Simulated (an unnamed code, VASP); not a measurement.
**HgICl: VASP beside the unnamed code**

```
CELL_PARAMETERS angstrom
4.00113 0.00000 0.00000
-2.00057 3.46508 0.00000
0.00000 0.00000 30.28301
ATOMIC_POSITIONS crystal
Hg 0.33333 0.66667 0.30168
Cl 0.66667 0.33333 0.35313
I 0.66667 0.33333 0.23678
```

Alike in both runs: task single point; functional PBE0; k mesh 6 × 6 × 1; no spin polarisation.

|  | VASP | unnamed code |
| --- | --- | --- |
| version | VASP 6.6.1 | unnamed code |
| potentials or method | VASP PAW PBE potentials, release 64 (Hg, Cl, I) | plane waves, PAW |
| plane-wave cutoff (eV) | 400 | 420 |
| occupations | gaussian, width 0.01 eV | fixed |
| valence electrons in the cell | 26 | 44 |

|  | VASP | unnamed code | unnamed code less VASP |
| --- | --- | --- | --- |
| gap on the k mesh at the Fermi level (eV) | 2.43 | 2.42 | -0.008 |
| rms of the force components (eV/Å) | 0.054 | 0.063 | +0.0093 |

Atom by atom the forces differ by 0.010 eV/Å (rms over components). VASP's potentials hold 26 valence electrons a cell and the unnamed code's 44, so a difference there can come from the potentials and not from the codes. The unnamed code's warnings: stress exchange threshold loose, stress scf threshold loose.

Neither program's run includes spin-orbit coupling.

Run times:

|  | VASP | unnamed code |
| --- | --- | --- |
| wall time | not given | 153 s |
| run on | 1 core | 4 threads |
| processor | Intel Xeon 8259CL | Arm Neoverse V2 |
| launch command | `mpirun -np 1 vasp_std > vasp.out` | `dft run input.yaml --threads 4 --pin off --max-ram 5529MiB --backend cpu --events-out ev --progress --plain --runs-dir out` |

Each run was timed once on a host shared with other jobs, which can slow it. A time includes anything else that the run computed. The unnamed code was a development build.
